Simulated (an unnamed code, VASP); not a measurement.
One calculation of CsRb, two programs

```
Cs Rb
1.0
     2.94673   -4.12556    0.00000
     2.94673    4.12556    0.00000
     0.00000    0.00000    8.64164
Cs Rb
1 1
Cartesian
  0.0000 0.0000 0.0000
  2.9467 0.0000 4.3208
```

Change from the starting cell: strain -0.030 along x and y, +0.030 along z, atoms carried along.

Alike in both runs: task single point; functional LDA; k mesh 10 × 10 × 6; occupations gaussian, width 0.15 eV; no spin polarisation.

|  | VASP | unnamed code |
| --- | --- | --- |
| version | VASP 6.6.1 | unnamed code |
| potentials or method | VASP PAW LDA potentials, release 64 (Cs_sv, Rb_sv) | scalar-relativistic, plane waves, PAW |
| plane-wave cutoff (eV) | 520 | 420 |
| valence electrons in the cell | 18 | 18 |

```tsv
	VASP	unnamed code	unnamed code less VASP
gap on the k mesh at the Fermi level (eV)	none	none	-
pressure (GPa)	-0.4	-0.4	+0.01
traceless stress, the component that is largest in VASP (GPa)	-0.08	-0.08	+0.001
```

LDA's correlation is that of Perdew and Zunger in VASP and of Perdew and Wang (1992) in the unnamed code. A gap of «none» marks a metal or a gap that the smearing closes.

Spin-orbit coupling is off throughout.

How long it took:

- unnamed code: 9.9 s of wall time on 1 thread (processor not recorded), started by `dft run input.yaml --threads 1 --pin off --max-ram 1228MiB --backend cpu --events-out ev --progress --plain --runs-dir out`.

Each run was timed once on a host shared with other jobs, which can slow it. A time includes anything else that the run computed. The unnamed code was a development build. These times show the scale of the cost.
